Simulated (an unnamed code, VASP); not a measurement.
# CaSn2: VASP beside the unnamed code

INCAR

```
SYSTEM = CaSn2
PREC = Accurate ; ENCUT = 600
EDIFF = 1E-6 ; ISMEAR = 0
SIGMA = 0.1 ; LREAL = .FALSE.
LASPH = .TRUE. ; NELM = 100
ALGO = Fast ; ISIF = 3
LWAVE = .FALSE. ; LCHARG = .FALSE.
GGA = PE ; IBRION = 2
NSW = 100 ; EDIFFG = -0.01
```

KPOINTS

```
Automatic mesh
0
G
  12 12 12
  0 0 0
```

The input POSCAR:

```
CaSn2
1.0
    0.0000000000      3.6563812782      3.6563812782
    3.6563812782      0.0000000000      3.6563812782
    3.6563812782      3.6563812782      0.0000000000
Ca Sn
1 2
Direct
    0.0000000000      0.0000000000      0.0000000000
    0.2500000000      0.2500000000      0.2500000000
    0.7500000000      0.7500000000      0.7500000000
```

Input for the unnamed code:

```yaml
crystal:
  lattice:
    - [0.0, 3.6563812782, 3.6563812782]
    - [3.6563812782, 0.0, 3.6563812782]
    - [3.6563812782, 3.6563812782, 0.0]
  atoms:
    - { symbol: Ca, position: [0.0, 0.0, 0.0] }
    - { symbol: Sn, position: [0.25, 0.25, 0.25] }
    - { symbol: Sn, position: [0.75, 0.75, 0.75] }
basis:
  ecutwfc: 420
kpoints:
  mp_grid: { grid: [12, 12, 12] }
hamiltonian:
  xc: pbe
scf:
  occupations: { method: gaussian, width: 0.1 }
output:
  forces: true
  stress: true
  eigenvalues: true
  write_density: true
  write_potential: true
  elf: true
  volumetric_format: npy
relax:
  adjacent_minimum: "off"
  f_tol: 0.01
  max_steps: 80
  cell: { stress_tol: 0.05 }
```

Alike in both runs: task relaxation of cell and atoms; functional PBE; k mesh 12 × 12 × 12; occupations gaussian, width 0.1 eV; no spin polarisation.

```csv
,VASP,unnamed code
version,VASP 6.6.1,unnamed code
potentials or method,"VASP PAW PBE potentials, release 64 (Ca_sv, Sn_d)","scalar-relativistic, plane waves, PAW"
plane-wave cutoff (eV),600,420
valence electrons in the cell,38,38
```

The unnamed code gave:

```
gap on the k mesh at the Fermi level, each at its own relaxed structure (eV)  : none
relaxed volume (Å³/atom)                                                      : 32.37
relaxed length of the cell vector where the two differ most in proportion (Å) : 5.159
```

Question: What did VASP give for the same quantities?

Answer: gap on the k mesh at the Fermi level, each at its own relaxed structure (eV): none; relaxed volume (Å³/atom): 32.41; relaxed length of the cell vector where the two differ most in proportion (Å): 5.161.

A gap of «none» marks a metal or a gap that the smearing closes.

Run times:

|  | VASP | unnamed code |
| --- | --- | --- |
| wall time | not given | 30 s |
| run on | 1 core | 1 thread |
| processor | Intel Xeon Platinum 8488C (Sapphire Rapids) | Arm Neoverse V2 |
| launch command | `mpirun -np 1 vasp_std > vasp.out` | `dft run input.yaml --threads 1 --pin off --max-ram 2560MiB --backend cpu --events-out ev --progress --plain --runs-dir out` |

Each run was timed once on a host shared with other jobs, which can slow it. The unnamed code's time covers its whole relaxation, of 3 steps. The unnamed code was a development build. These times show the scale of the cost.
